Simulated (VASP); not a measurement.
# C (P6_3/mmc) in VASP: further runs

The runs below take C through relaxation of cell and atoms, single point, with LDA.

Everything below comes from runs of VASP 6.6.1. Logs are shortened: lines on timing, memory, paths and dates and some standing lists are left out, and cuts for length are marked.

## 1. The cell of the first run

Symmetry: P6_3/mmc, No. 194, hexagonal system. The conventional cell has a = 2.522 Å, b = 2.522 Å, c = 8.237 Å, α = 90.00°, β = 90.00°, γ = 120.00°. Within 2.1 Å of C (site symmetry 3m) lie 4 C at 1.54 Å. C (site symmetry 3m) has 4 C at 1.54 Å within 2.1 Å.

## 2. Relaxation of cell and atoms, LDA

INCAR reads:

```
PREC     = Accurate       # precision mode
ENCUT    = 600            # plane-wave cutoff, eV
EDIFF    = 1E-7           # SCF threshold, eV
ISMEAR   = -1             # smearing method
SIGMA    = 0.05           # smearing width, eV
LREAL    = False          # projectors in reciprocal space
LASPH    = True           # aspherical terms in the spheres
NELM     = 120            # most SCF steps
ALGO     = Normal         # electronic algorithm
ISIF     = 3              # what is computed and relaxed
LWAVE    = False          # write WAVECAR
LCHARG   = False          # write CHGCAR
GGA      = CA             # functional
IBRION   = 2              # ionic algorithm
NSW      = 80             # ionic steps
EDIFFG   = -0.02          # ionic threshold
GGA_COMPAT= False        
NELMIN   = 4
```

KPOINTS reads:

```
Automatic mesh
0
Gamma
  9 9 3
```

POSCAR reads:

```
C
1.0
    2.5221000000      0.0000000000      0.0000000000
   -1.2610500000      2.1842000000      0.0000000000
    0.0000000000      0.0000000000      8.2371000000
C
8
Direct
    0.0000000000      0.0000000000      0.0937500000
    0.0000000000      0.0000000000      0.5937500000
    0.0000000000      0.0000000000      0.4062500000
    0.0000000000      0.0000000000      0.9062500000
    0.3333333333      0.6666666667      0.1562500000
    0.6666666667      0.3333333333      0.6562500000
    0.3333333333      0.6666666667      0.3437500000
    0.6666666667      0.3333333333      0.8437500000
```

Potentials or basis: VASP PAW LDA potentials, release 64 (C).

Command:

```sh
$ cat potpaw_LDA.64/C/POTCAR > POTCAR
$ mpirun -np 1 vasp_std > vasp.out
```

OUTCAR:

```text
PREC = Accurate
   ENCUT = 600
   EDIFF = 1E-7
   ISMEAR = -1
   LREAL = False
   LASPH = True
   NELM = 120
   ISIF = 3
   GGA = CA
   IBRION = 2
   NSW = 80
   EDIFFG = -0.02
   NELMIN = 4

 ion  position               nearest neighbor table
   1  0.000  0.000  0.094-   4 1.54   5 1.54   5 1.54   5 1.54
   2  0.000  0.000  0.594-   3 1.54   6 1.54   6 1.54   6 1.54
   3  0.000  0.000  0.406-   2 1.54   7 1.54   7 1.54   7 1.54
   4  0.000  0.000  0.906-   1 1.54   8 1.54   8 1.54   8 1.54
   5  0.333  0.667  0.156-   7 1.54   1 1.54   1 1.54   1 1.54
   6  0.667  0.333  0.656-   8 1.54   2 1.54   2 1.54   2 1.54
   7  0.333  0.667  0.344-   5 1.54   3 1.54   3 1.54   3 1.54
   8  0.667  0.333  0.844-   6 1.54   4 1.54   4 1.54   4 1.54

  LATTYP: Found a hexagonal cell.
 ALAT       =     2.5221000000
 C/A-ratio  =     3.2659688355

  Lattice vectors:

 A1 = (   2.5221000000,   0.0000000000,   0.0000000000)
 A2 = (  -1.2610500000,   2.1842000000,   0.0000000000)
 A3 = (   0.0000000000,   0.0000000000,   8.2371000000)

Analysis of symmetry for initial positions (statically):
=====================================================================
 Subroutine PRICEL returns:
 Original cell was already a primitive cell.

 Routine SETGRP: Setting up the symmetry group for a
 hexagonal supercell.

 Subroutine GETGRP returns: Found 24 space group operations
 (whereof 12 operations were pure point group operations)
 out of a pool of 24 trial point group operations.

The static configuration has the point symmetry D_3d.
 The point group associated with its full space group is D_6h.

Analysis of symmetry for dynamics (positions and initial velocities):
=====================================================================
 Subroutine PRICEL returns:
 Original cell was already a primitive cell.

 Routine SETGRP: Setting up the symmetry group for a
 hexagonal supercell.

 Subroutine GETGRP returns: Found 24 space group operations
 (whereof 12 operations were pure point group operations)
 out of a pool of 24 trial point group operations.

The dynamic configuration has the point symmetry D_3d.
 The point group associated with its full space group is D_6h.

 Subroutine INISYM returns: Found 24 space group operations
 (whereof 12 operations are pure point group operations),
 and found     1 'primitive' translations

----------------------------------------------------------------------------------------

                                     Primitive cell

  volume of cell :      45.3763

  direct lattice vectors                    reciprocal lattice vectors
     2.522100000  0.000000000  0.000000000     0.396494984  0.228916766  0.000000000
    -1.261050000  2.184200000  0.000000000     0.000000000  0.457833532  0.000000000
     0.000000000  0.000000000  8.237100000     0.000000000  0.000000000  0.121401950

  length of vectors
     2.522100000  2.522097687  8.237100000     0.457833112  0.457833532  0.121401950

  position of ions in fractional coordinates (direct lattice)
     0.000000000  0.000000000  0.093750000
     0.000000000  0.000000000  0.593750000
     0.000000000  0.000000000  0.406250000
     0.000000000  0.000000000  0.906250000
     0.333333333  0.666666667  0.156250000
     0.666666667  0.333333333  0.656250000
     0.333333333  0.666666667  0.343750000
     0.666666667  0.333333333  0.843750000

  ion indices of the primitive-cell ions
   primitive index   ion index
                 1           1
                 2           2
                 3           3
                 4           4
                 5           5
                 6           6
                 7           7
                 8           8

----------------------------------------------------------------------------------------

 KPOINTS: Automatic mesh

Automatic generation of k-mesh.
 Grid dimensions read from file:
 generate k-points for:    9    9    3

 Generating k-lattice:

  Cartesian coordinates                     Fractional coordinates (reciprocal lattice)
     0.044054998  0.025435196  0.000000000     0.111111111 -0.000000000  0.000000000
     0.000000000  0.050870392  0.000000000     0.000000000  0.111111111  0.000000000
     0.000000000  0.000000000  0.040467317     0.000000000  0.000000000  0.333333333

  Length of vectors
     0.050870346  0.050870392  0.040467317

  Shift w.r.t. Gamma in fractional coordinates (k-lattice)
     0.000000000  0.000000000  0.000000000

 Subroutine IBZKPT returns following result:
 ===========================================

 Found     24 irreducible k-points:

 Following reciprocal coordinates:
            Coordinates               Weight
  0.000000  0.000000  0.000000      1.000000
  0.111111  0.000000  0.000000      6.000000
  0.222222  0.000000  0.000000      6.000000
  0.333333 -0.000000  0.000000      6.000000
  0.444444  0.000000  0.000000      6.000000
  0.111111  0.111111  0.000000      6.000000
[... 16 lines left out ...]
  0.333333  0.222222  0.333333     24.000000
  0.333333  0.333333  0.333333      4.000000
   k-points           NKPTS =     24   k-points in BZ     NKDIM =     24   number of bands    NBANDS=     21
   number of dos      NEDOS =    301   number of ions     NIONS =      8
   total plane-waves  NPLWV =  28000
   dimension x,y,z NGX =    20 NGY =   20 NGZ =   70
   dimension x,y,z NGXF=    40 NGYF=   40 NGZF=  140
   ions per type =               8
   NGX,Y,Z   is equivalent  to a cutoff of  13.18, 13.18, 14.13 a.u.
   NGXF,Y,Z  is equivalent  to a cutoff of  26.37, 26.37, 28.26 a.u.
 SYSTEM =  unknown system
   PREC   = accura    normal or accurate (medium, high low for compatibility)
   ISTART =      0    job   : 0-new  1-cont  2-samecut
   ICHARG =      2    charge: 1-file 2-atom 10-const
   ISPIN  =      1    spin polarized calculation?
   LNONCOLLINEAR =      F non collinear calculations
   LSORBIT =      F    spin-orbit coupling
   LASPH  =      T    aspherical Exc in radial PAW
   ENCUT  =  600.0 eV  44.10 Ry    6.64 a.u.   5.04  5.04 16.45*2*pi/ulx,y,z
   NELM   =    120;   NELMIN=  4; NELMDL= -5     # of ELM steps
   EDIFF  = 0.1E-06   stopping-criterion for ELM
   LREAL  =      F    real-space projection
   EDIFFG = -.2E-01   stopping-criterion for IOM
   NSW    =     80    number of steps for IOM
   IBRION =      2    ionic relax: 0-MD 1-quasi-New 2-CG
   NFREE  =      1    steps in history (QN), initial steepest desc. (CG)
   ISIF   =      3    stress and relaxation
   ISYM   =      2    0-nonsym 1-usesym 2-fastsym
   POTIM  = 0.5000    time-step for ionic-motion
   TEBEG  =    0.0;   TEEND  =   0.0 temperature during run
   PSTRESS=    0.0 pullay stress
   NELECT =      32.0000    total number of electrons
   NUPDOWN=      -1.0000    fix difference up-down
   EMIN   =  10.00;   EMAX   =-10.00  energy-range for DOS
   EFERMI =   0.00;   METHOD = LEGACY
   ISMEAR =    -1;   SIGMA  =   0.05  broadening in eV -4-tet -1-fermi 0-gaus
   EFERMI_NEDOS =   21; number of points for ismear=-14 and -15
   IALGO  =     38    algorithm
   IMIX   =      4    mixing-type and parameters
     AMIX     =   0.40;   BMIX     =  1.00
     AMIX_MAG =   1.60;   BMIX_MAG =  1.00
  volume/ion in A,a.u.               =       5.67        38.28
  Fermi-wavevector in a.u.,A,eV,Ry     =   1.457187  2.753683 28.890509  2.123393
  Thomas-Fermi vector in A             =   2.574017
   LORBIT       =      0    0 simple, 1 ext, 2 COOP (PROOUT), +10 PAW based schemes
   GGA     = CA    functional components
   LHFCALC =     F    Hartree Fock is set to
   AEXX    =    0.0000 exact exchange contribution
   IVDW    =     0    specifies the selected vdW correction
   LEPSILON=     F    determine dielectric tensor
   LRPA    =     F    only Hartree local field effects (RPA)
 conjugate gradient relaxation of ions
 non-spin polarized calculation
  energy-cutoff  :      600.00
  volume of cell :       45.38
 maximum number of plane-waves:      1535
   NGX = 11   NGY = 11   NGZ = 33

--------------------------------------- Ionic step        1  -------------------------------------------

 number of electron      31.9999998 magnetization

 Free energy of the ion-electron system (eV)
  ---------------------------------------------------
  ext. energy  EPLUGINS =         0.00000000
  ---------------------------------------------------
  free energy    TOTEN  =       -80.87587825 eV

  energy without entropy =      -80.87587825  energy(sigma->0) =      -80.87587825

------------------------ aborting loop because EDIFF is reached ----------------------------------------

  FORCE on cell =-STRESS in cart. coord.  units (eV):
  Direction    XX          YY          ZZ          XY          YZ          ZX
  --------------------------------------------------------------------------------------
  -------------------------------------------------------------------------------------
  Total       -4.5262480     -4.5262369     -0.9951838     -0.0000000     -0.0000000      0.0000000
  in kB     -159.8158622   -159.8154713    -35.1386310     -0.0000000     -0.0000000      0.0000000
  external PRESSURE =    -118.2566548 kB  Pullay stress =       0.0000000 kB
[... 195 lines left out ...]
  energy  without entropy=      -80.9413081361  energy(sigma->0) =      -80.94130814

--------------------------------------- Ionic step        6  -------------------------------------------

 number of electron      31.9999999 magnetization

 Free energy of the ion-electron system (eV)
  ---------------------------------------------------
  ext. energy  EPLUGINS =         0.00000000
  ---------------------------------------------------
  free energy    TOTEN  =       -80.94157592 eV

  energy without entropy =      -80.94157592  energy(sigma->0) =      -80.94157592

 E-fermi :  11.3164     XC(G=0): -13.6289

 val. band max:       10.2640496345   @ k =   0.0000   0.0000   0.0000
 cond. band min:      14.8589579448   @ k =   0.4444   0.0000   0.0000
 fundamental gap:      4.5949083103
 Fermi energy:        11.3163934690

 k-point     1 :       0.0000    0.0000    0.0000
  band No.  band energies     occupation
      1     -11.5733      2.00000
      2      -9.9032      2.00000
      3      -9.7947      2.00000
      4      -5.6866      2.00000
      5      -3.5585      2.00000
      6       3.3221      2.00000
[... 600 lines left out ...]
  FREE ENERGIE OF THE ION-ELECTRON SYSTEM (eV)
  ---------------------------------------------------
  free  energy   TOTEN  =       -80.9415759246 eV

  energy  without entropy=      -80.9415759246  energy(sigma->0) =      -80.94157592

 reached required accuracy - stopping structural energy minimisation
```

Run time: 77 s. Hardware: 1 thread of Intel Xeon 8481C, shared host; peak memory 0.15 GiB.

What came out:

| Quantity | Value |
| --- | --- |
| Free energy | -80.9416 eV |
| Relaxed volume | 5.52 Å³/atom |
| Relaxed cell | a = 2.491 Å, b = 2.491 Å, c = 8.218 Å, α = 90.00°, β = 90.00°, γ = 120.00° |
| Space group after relaxing (to 0.1 Å) | P6_3/mmc (No. 194) |
| Energy gained by relaxing | 8.2 meV/atom |
| Ionic steps | 6 |
| Pressure after relaxing | 0.1 GPa |
| Largest force after relaxing | 0.014 eV/Å |
| Band gap on the k mesh | 4.59 eV (least direct gap 5.32 eV) |

Forces on the atoms (eV/Å):
```
C    0.000  0.000  0.014
C    0.000  0.000  0.014
C    0.000  0.000 -0.014
C    0.000  0.000 -0.014
C    0.000  0.000 -0.001
C    0.000  0.000 -0.001
C    0.000  0.000  0.001
C    0.000  0.000  0.001
```

The path:
```tsv
step	energy change (eV)	largest force (eV/Å)	pressure (GPa)	volume (Å³)
1	0.0000	0.3310	-11.83	45.38
2	0.0494	0.5849	17.44	42.68
3	-0.0655	0.0547	-0.18	44.19
4	-0.0655	0.0626	0.07	44.17
5	-0.0654	0.0789	0.24	44.15
6	-0.0657	0.0139	0.14	44.16
```

Final structure:
```xyz
8
Lattice="2.4909 0.0000 0.0000 -1.2455 2.1572 0.0000 0.0000 0.0000 8.2179" Properties=species:S:1:pos:R:3 pbc="T T T"
C     2.4909    0.0000    0.7636
C     0.0000    0.0000    4.8725
C     0.0000    0.0000    3.3454
C     2.4909    0.0000    7.4544
C     0.0000    1.4381    1.2783
C     1.2455    0.7191    5.3872
C     0.0000    1.4381    2.8307
C     1.2455    0.7191    6.9397
```

A k mesh can miss the band edges. Expect the measured gap to be larger: semilocal functionals such as LDA lack the derivative discontinuity.

## 3. Single point, LDA

This run uses another cell than the first one, of 5.51 Å³/atom.

INCAR reads:

```
ALGO     = Normal         # electronic algorithm
EDIFF    = 1E-6           # SCF threshold, eV
ENCUT    = 600            # plane-wave cutoff, eV
GGA_COMPAT= F            
ISIF     = 2              # what is computed and relaxed
ISMEAR   = -1             # smearing method
LASPH    = T              # aspherical terms in the spheres
LCHARG   = T              # write CHGCAR
LELF     = T              # ELF
LREAL    = F              # projectors in reciprocal space
LVHAR    = T            
LWAVE    = F              # write WAVECAR
NBANDS   = 26             # bands
NELM     = 120            # most SCF steps
PREC     = Accurate       # precision mode
SIGMA    = 0.05           # smearing width, eV
```

KPOINTS reads:

```
k-points
0
Gamma
  9 9 3
```

POSCAR reads:

```
C
1.0
    2.4899317884      0.0000000000      0.0000000000
   -1.2449658942      2.1563441824      0.0000000000
    0.0000000000      0.0000000000      8.2146761734
C
8
Direct
    0.0000000000      0.0000000000      0.0929349098
    0.0000000000      0.0000000000      0.5929349098
    0.0000000000      0.0000000000      0.4070650902
    0.0000000000      0.0000000000      0.9070650902
    0.3333333333      0.6666666667      0.1555373376
    0.6666666667      0.3333333333      0.6555373376
    0.3333333333      0.6666666667      0.3444626624
    0.6666666667      0.3333333333      0.8444626624
```

Potentials or basis: VASP PAW LDA potentials, release 64 (C).

Command:

```sh
$ cat potpaw_LDA.64/C/POTCAR > POTCAR
$ mpirun -np 1 vasp_std > vasp.out
```

Run time: 19 s. Hardware: 1 thread of Intel Xeon 8481C, shared host; peak memory 0.15 GiB.

It converged, with:

```yaml
Free_energy: -80.9347 eV
Pressure: 0.8 GPa
Largest_force: 0.007 eV/Å
Band_gap_on_the_k_mesh: 4.60 eV (least direct gap 5.32 eV)
```

Forces on the atoms (eV/Å):
```
C    0.000  0.000  0.001
C    0.000  0.000  0.001
C    0.000  0.000 -0.001
C    0.000  0.000 -0.001
C    0.000  0.000  0.007
C    0.000  0.000  0.007
C    0.000  0.000 -0.007
C    0.000  0.000 -0.007
```

Levels at points of the mesh, in eV from the valence-band top:
```csv
k point,band 12,band 13,band 14,band 15,band 16,band 17,band 18,band 19,band 20,band 21
"(0.00, 0.00, 0.00)",-1.77,-1.77,-0.24,0.00,0.00,5.32,5.32,5.49,7.16,7.16
```

[end of part 1 of 2]

The gap in the log of VASP goes by the Fermi energy; the results here count the filled bands.